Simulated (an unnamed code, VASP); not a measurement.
**Cu: VASP beside the unnamed code**

File INCAR:

```
SYSTEM = Cu
  ALGO = Normal
  EDIFF = 1E-7
  EDIFFG = -0.002
  ENCUT = 600
  GGA = PS
  IBRION = 2
  ISIF = 3
  ISMEAR = -1
  LASPH = .True.
  LCHARG = .False.
  LREAL = .False.
  LWAVE = .False.
  NELM = 80
  NSW = 100
  PREC = Accurate
  SIGMA = 0.05
```

KPOINTS

```
k-points
0
Gamma
  26 26 26
  0 0 0
```

The input POSCAR:

```
Cu
1.0
    0.0000000000      1.8075000000      1.8075000000
    1.8075000000      0.0000000000      1.8075000000
    1.8075000000      1.8075000000      0.0000000000
Cu
1
Direct
    0.0000000000      0.0000000000      0.0000000000
```

Input for the unnamed code:

```yaml
crystal:
  lattice:
    - [0.0, 1.8075, 1.8075]
    - [1.8075, 0.0, 1.8075]
    - [1.8075, 1.8075, 0.0]
  atoms:
    - { symbol: Cu, position: [0.0, 0.0, 0.0] }
kpoints:
  mp_grid: { grid: [26, 26, 26] }
scf:
  occupations: { method: fermi_dirac, width: 0.05 }
hamiltonian:
  xc: pbesol
  pseudopotentials: { kind: paw }
relax:
  f_tol: 0.002
  max_steps: 80
  cell: {}
output:
  forces: true
  stress: true
```

Alike in both runs: task relaxation of cell and atoms; functional PBEsol; k mesh 26 × 26 × 26; occupations fermi-dirac, width 0.05 eV; no spin polarisation.

|  | VASP | unnamed code |
| --- | --- | --- |
| version | VASP 6.6.1 | unnamed code |
| potentials or method | VASP PAW PBE potentials, release 64 (Cu) | PAW with the unnamed code's default frozen-core files, scalar-relativistic |
| plane-wave cutoff (eV) | 600 | 420 |
| valence electrons in the cell | 11 | 19 |

```csv
,VASP,unnamed code,unnamed code less VASP
relaxed volume (Å³/atom),11.36,11.31,-0.053
relaxed length of the cell vector where the two differ most in proportion (Å),2.524,2.520,-0.0039
```

VASP's potentials were made for PBE, not for PBEsol. VASP's potentials hold 11 valence electrons a cell and the unnamed code's 19, so a difference there can come from the potentials and not from the codes.

Time and hardware:

- unnamed code: 16 s of wall time on 1 thread of an Intel Xeon Platinum 8488C (Sapphire Rapids), started by `dft run input.yaml --threads 1 --pin off --max-ram 3072MiB --backend cpu --events-out ev --progress --plain --runs-dir out`.

Each run was timed once on a host shared with other jobs, which can slow it. The unnamed code's time covers its whole relaxation, of 5 steps. The unnamed code was a development build.
